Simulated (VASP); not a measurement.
# Ga3Sb (P1) in VASP: single point with PBEsol

Aim: the single point of Ga3Sb with PBEsol.

All numbers are computed with VASP 6.6.1; they aren't measurements. Logs are shortened: lines on timing, memory, paths and dates and some standing lists are left out, and cuts for length are marked.

## Step 1: The cell of the first run

The typed cell holds 4 atoms: a = 5.655 Å, b = 5.655 Å, c = 5.655 Å, α = 135.12°, β = 135.12°, γ = 65.35°.

## Step 2: Single point, PBEsol (atoms moved at random)

INCAR

```
SYSTEM = Ga3Sb
  PREC = Accurate
  ENCUT = 520
  EDIFF = 1E-6
  ISMEAR = -1
  SIGMA = 0.05
  LREAL = .FALSE.
  LASPH = .TRUE.
  NELM = 100
  ALGO = Fast
  ISIF = 2
  LWAVE = .FALSE.
  LCHARG = .TRUE.
  GGA = PS
  LELF = .TRUE.
  LVHAR = .TRUE.
  NBANDS = 30
```

KPOINTS

```
Automatic mesh
0
G
  9 9 9
  0 0 0
```

POSCAR

```
Ga3Sb
1.0
   -2.1587990000      2.1587990000      4.7604840000
    2.1587990000     -2.1587990000      4.7604840000
    2.1587990000      2.1587990000     -4.7604840000
Sb Ga
1 3
Direct
   -0.0101160000     -0.0121830000     -0.0115230000
    0.5014190000      0.4993290000      0.0062920000
    0.2544130000      0.7465230000      0.4972110000
    0.7531950000      0.2533650000      0.5083180000
```

Potentials or basis: VASP PAW PBE potentials, release 64 (Sb, Ga_d).

The run is started by

```
$ cat potpaw_PBE.64/Sb/POTCAR potpaw_PBE.64/Ga_d/POTCAR > POTCAR
$ mpirun -np 1 vasp_std > vasp.out
```

OUTCAR:

```text
SYSTEM = Ga3Sb
   PREC = Accurate
   ENCUT = 520
   EDIFF = 1E-6
   ISMEAR = -1
   LREAL = .FALSE.
   LASPH = .TRUE.
   NELM = 100
   ISIF = 2
   GGA = PS

 ion  position               nearest neighbor table
   1  0.990  0.988  0.988-   2 3.00   2 3.05   2 3.05   2 3.11   3 3.14   4 3.15   3 3.18   4 3.21
                             4 3.22   3 3.26   3 3.27   4 3.27
   2  0.501  0.499  0.006-   1 3.00   1 3.05   1 3.05   1 3.11
   3  0.254  0.747  0.497-   1 3.14   1 3.18   1 3.26   1 3.27
   4  0.753  0.253  0.508-   1 3.15   1 3.21   1 3.22   1 3.27

  LATTYP: Found a body centered tetragonal cell.
 ALAT       =     4.3175980000
 C/A-ratio  =     2.2051538842

  Lattice vectors:

 A1 = (  -2.1587990000,   2.1587990000,   4.7604840000)
 A2 = (   2.1587990000,  -2.1587990000,   4.7604840000)
 A3 = (   2.1587990000,   2.1587990000,  -4.7604840000)

Analysis of symmetry for initial positions (statically):
=====================================================================
 Subroutine PRICEL returns:
 Original cell was already a primitive cell.

 Routine SETGRP: Setting up the symmetry group for a
 body centered tetragonal supercell.

 Subroutine GETGRP returns: Found  1 space group operations
 (whereof  1 operations were pure point group operations)
 out of a pool of 16 trial point group operations.

The static configuration has the point symmetry C_1 .

Analysis of symmetry for dynamics (positions and initial velocities):
=====================================================================
 Subroutine PRICEL returns:
 Original cell was already a primitive cell.

 Routine SETGRP: Setting up the symmetry group for a
 body centered tetragonal supercell.

 Subroutine GETGRP returns: Found  1 space group operations
 (whereof  1 operations were pure point group operations)
 out of a pool of 16 trial point group operations.

The dynamic configuration has the point symmetry C_1 .

 Subroutine INISYM returns: Found  1 space group operations
 (whereof  1 operations are pure point group operations),
 and found     1 'primitive' translations

----------------------------------------------------------------------------------------

                                     Primitive cell

  volume of cell :      88.7433

[... 82 lines left out ...]
 SYSTEM =  Ga3Sb
   PREC   = accura    normal or accurate (medium, high low for compatibility)
   ISTART =      0    job   : 0-new  1-cont  2-samecut
   ICHARG =      2    charge: 1-file 2-atom 10-const
   ISPIN  =      1    spin polarized calculation?
   LNONCOLLINEAR =      F non collinear calculations
   LSORBIT =      F    spin-orbit coupling
   LASPH  =      T    aspherical Exc in radial PAW
   ENCUT  =  520.0 eV  38.22 Ry    6.18 a.u.  10.52 10.52 10.52*2*pi/ulx,y,z
   NELM   =    100;   NELMIN=  2; NELMDL= -5     # of ELM steps
   EDIFF  = 0.1E-05   stopping-criterion for ELM
   LREAL  =      F    real-space projection
[... 7 lines left out ...]
   TEBEG  =    0.0;   TEEND  =   0.0 temperature during run
   PSTRESS=    0.0 pullay stress
   NELECT =      44.0000    total number of electrons
   NUPDOWN=      -1.0000    fix difference up-down
   EMIN   =  10.00;   EMAX   =-10.00  energy-range for DOS
   EFERMI =   0.00;   METHOD = LEGACY
   ISMEAR =    -1;   SIGMA  =   0.05  broadening in eV -4-tet -1-fermi 0-gaus
   EFERMI_NEDOS =   21; number of points for ismear=-14 and -15
   IALGO  =     68    algorithm
   IMIX   =      4    mixing-type and parameters
     AMIX     =   0.40;   BMIX     =  1.00
     AMIX_MAG =   1.60;   BMIX_MAG =  1.00
  volume/ion in A,a.u.               =      22.19       149.72
  Fermi-wavevector in a.u.,A,eV,Ry     =   1.295728  2.448571 22.842976  1.678911
  Thomas-Fermi vector in A             =   2.427229
   LORBIT       =      0    0 simple, 1 ext, 2 COOP (PROOUT), +10 PAW based schemes
   GGA     = PS    functional components
   LHFCALC =     F    Hartree Fock is set to
   AEXX    =    0.0000 exact exchange contribution
   IVDW    =     0    specifies the selected vdW correction
   LEPSILON=     F    determine dielectric tensor
   LRPA    =     F    only Hartree local field effects (RPA)
 non-spin polarized calculation
 RMM-DIIS sequential band-by-band and
  energy-cutoff  :      520.00
  volume of cell :       88.74
 maximum number of plane-waves:      2415
 NGX is ok and might be reduce to    42
   NGX = 21   NGY = 21   NGZ = 21

 number of electron      43.9999997 magnetization

 Free energy of the ion-electron system (eV)
  ---------------------------------------------------
  ext. energy  EPLUGINS =         0.00000000
  ---------------------------------------------------
  free energy    TOTEN  =       -14.22915005 eV

  energy without entropy =      -14.21106370  energy(sigma->0) =      -14.22010687

 E-fermi :   5.7192     XC(G=0): -10.5886

 val. band max:        5.7186330474   @ k =   0.2222   0.3333  -0.4444
 cond. band min:       5.7205127008   @ k =   0.4444  -0.1111  -0.2222
 fundamental gap:      0.0018796534
 Fermi energy:         5.7191636575

 k-point     1 :       0.0000    0.0000    0.0000
  band No.  band energies     occupation
      1      -9.1023      2.00000
      2      -9.0577      2.00000
      3      -9.0396      2.00000
      4      -9.0097      2.00000
      5      -9.0062      2.00000
      6      -8.9972      2.00000
[... 781 lines left out ...]
     29      11.0942      0.00000
     30      13.3852      0.00000

 [... further k-points ...]

------------------------ aborting loop because EDIFF is reached ----------------------------------------

  FORCE on cell =-STRESS in cart. coord.  units (eV):
  Direction    XX          YY          ZZ          XY          YZ          ZX
  --------------------------------------------------------------------------------------
  -------------------------------------------------------------------------------------
  Total       -2.0770831     -2.0706880     -1.5957163      0.0193761     -0.0041732      0.0729961
  in kB      -37.4997986    -37.3843410    -28.8091695      0.3498181     -0.0753427      1.3178761
  external PRESSURE =     -34.5644364 kB  Pullay stress =       0.0000000 kB

 VOLUME and BASIS-vectors are now :
 -----------------------------------------------------------------------------
  energy-cutoff  :      520.00
  volume of cell :       88.74
      direct lattice vectors                 reciprocal lattice vectors
    -2.158799000  2.158799000  4.760484000     0.000000000  0.231610261  0.105031337
     2.158799000 -2.158799000  4.760484000     0.231610261  0.000000000  0.105031337
     2.158799000  2.158799000 -4.760484000     0.231610261  0.231610261  0.000000000

 POSITION                                       TOTAL-FORCE (eV/Angst)
 -----------------------------------------------------------------------------------
      2.12946      2.13839      4.70919         0.068046      0.063873      0.093944
      0.00907      0.01810      4.73409        -0.066404     -0.062405      0.044369
      2.13575      0.01101      2.39797         0.049986      0.001259     -0.082051
      0.01832      2.17639      2.37187        -0.051629     -0.002728     -0.056262
 -----------------------------------------------------------------------------------
    total drift:                                0.000172      0.000183      0.000239

  FREE ENERGIE OF THE ION-ELECTRON SYSTEM (eV)
  ---------------------------------------------------
  free  energy   TOTEN  =       -14.2291500506 eV

  energy  without entropy=      -14.2110636991  energy(sigma->0) =      -14.22010687
```

stdout:

```text
POSCAR found type information on POSCAR SbGa
 POSCAR found :  2 types and       4 ions
 scaLAPACK will be used
 -----------------------------------------------------------------------------
|                                                                             |
|                                                                             |
|     You enforced a specific xc type in the INCAR file but a different       |
|     I HOPE YOU KNOW WHAT YOU ARE DOING!                                     |
|                                                                             |
 -----------------------------------------------------------------------------

 LDA part: xc-table for (Slater+PW92), standard interpolation
 POSCAR, INCAR and KPOINTS ok, starting setup
 FFT: planning ... GRIDC
 FFT: planning ... GRID_SOFT
 FFT: planning ... GRID
 WAVECAR not read
 entering main loop
```

It took 16 min on 1 thread of Intel Xeon 6975P-C (Granite Rapids), shared host; peak memory 0.87 GiB.

What came out:

| Property | Result |
| --- | --- |
| Free energy | -14.2292 eV |
| Pressure | -3.5 GPa |
| Largest force | 0.132 eV/Å |
| Band gap on the k mesh | zero (bands 22 and 23 overlap by 3.55 eV) |

Forces on the atoms (eV/Å):
```
Sb   0.068  0.064  0.094
Ga  -0.066 -0.062  0.044
Ga   0.050  0.001 -0.082
Ga  -0.052 -0.003 -0.056
```

Caveat: the cell differs from its parent crystal (atoms moved at random); the cell stands under tension; the PAW data sets were made with another functional, which shifts forces and pressure a little; spin-orbit coupling is left out, which moves the levels of the heavy elements.
